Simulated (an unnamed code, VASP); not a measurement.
Two plane-wave programs on CaO

Contents of POSCAR:

```
CaO
1.0
    0.0000000000      2.4857771349      2.3975473909
    2.3975473909      0.0000000000      2.3975473909
    2.3975473909      2.4857771349      0.0000000000
Ca O
1 1
Direct
    0.0000000000      0.0000000000      0.0000000000
    0.5000000000      0.5000000000      0.5000000000
```

Contents of INCAR.step1:

```
ALGO = Normal
EDIFF = 1E-5
ENCUT = 520
GGA = PE
ISIF = 2
ISMEAR = 0
LASPH = True
LREAL = False
LWAVE = True
NBANDS = 15
NELM = 100
PREC = Accurate
SIGMA = 0.01
```

The input INCAR.step2:

```
ALGO = Normal
EDIFF = 1E-7
ENCUT = 520
GGA = PE
HFSCREEN = 0.2079
ISIF = 2
ISMEAR = 0
ISTART = 1
LASPH = True
LCHARG = True
LELF = True
LHFCALC = True
LREAL = False
LVHAR = True
LWAVE = False
NBANDS = 15
NELM = 100
PREC = Accurate
PRECFOCK = Normal
SIGMA = 0.01
```

KPOINTS

```
k-points
0
Gamma
  6 6 6
```

Input for the unnamed code:

```yaml
crystal:
  lattice:
    - [0.0, 2.4857771349, 2.3975473909]
    - [2.3975473909, 0.0, 2.3975473909]
    - [2.3975473909, 2.4857771349, 0.0]
  atoms:
    - { symbol: Ca, position: [0.0, 0.0, 0.0] }
    - { symbol: O, position: [0.5, 0.5, 0.5] }
kpoints:
  mp_grid: { grid: [6, 6, 6] }
  band_path:
    path:
      - [0.0, 0.0, 0.0]
      - [0.5, 0.0, 0.5]
      - [0.625, 0.25, 0.625]
      - [0.375, 0.375, 0.75]
      - [0.5, 0.5, 0.5]
      - [0.5, 0.25, 0.75]
      - [0.0, 0.5, 0.5]
    npoints: 1
hamiltonian:
  xc: hse06
scf:
  occupations: { method: fixed }
  n_extra_bands: 4
output:
  forces: true
  stress: true
  eigenvalues: true
```

Change from the starting cell: uniaxial_y strain +3.7%.

Alike in both runs: task single point; functional HSE06; k mesh 6 × 6 × 6; no spin polarisation.

```csv
,VASP,unnamed code
version,VASP 6.6.1,unnamed code
potentials or method,"VASP PAW PBE potentials, release 64 (Ca_sv, O)","plane waves, PAW"
plane-wave cutoff (eV),520,420
occupations,"gaussian, width 0.01 eV",fixed
valence electrons in the cell,16,16
```

|  | VASP | unnamed code | unnamed code less VASP |
| --- | --- | --- | --- |
| gap on the k mesh at the Fermi level (eV) | 5.25 | 5.26 | +0.017 |
| pressure (GPa) | -2.7 | -3.4 | -0.64 |
| traceless stress, the component that is largest in VASP (GPa) | -3.10 | -2.93 | +0.169 |

The unnamed code's warnings: stress exchange threshold loose, stress scf threshold loose.

Time and hardware:

|  | unnamed code | VASP |
| --- | --- | --- |
| wall time | 18 s | not given |
| run on | 4 threads | 1 core |
| processor | Intel Xeon Platinum 8488C (Sapphire Rapids) | Intel Xeon 8259CL |
| launch command | `dft run input.yaml --threads 4 --pin off --max-ram 5529MiB --backend cpu --events-out ev --progress --plain --runs-dir out` | `mpirun -np 1 vasp_std > vasp.out` |

Each time is that of a single run on a host shared with other jobs, which can slow it. A time includes anything else that the run computed. The unnamed code was a development build. These times show the scale of the cost.
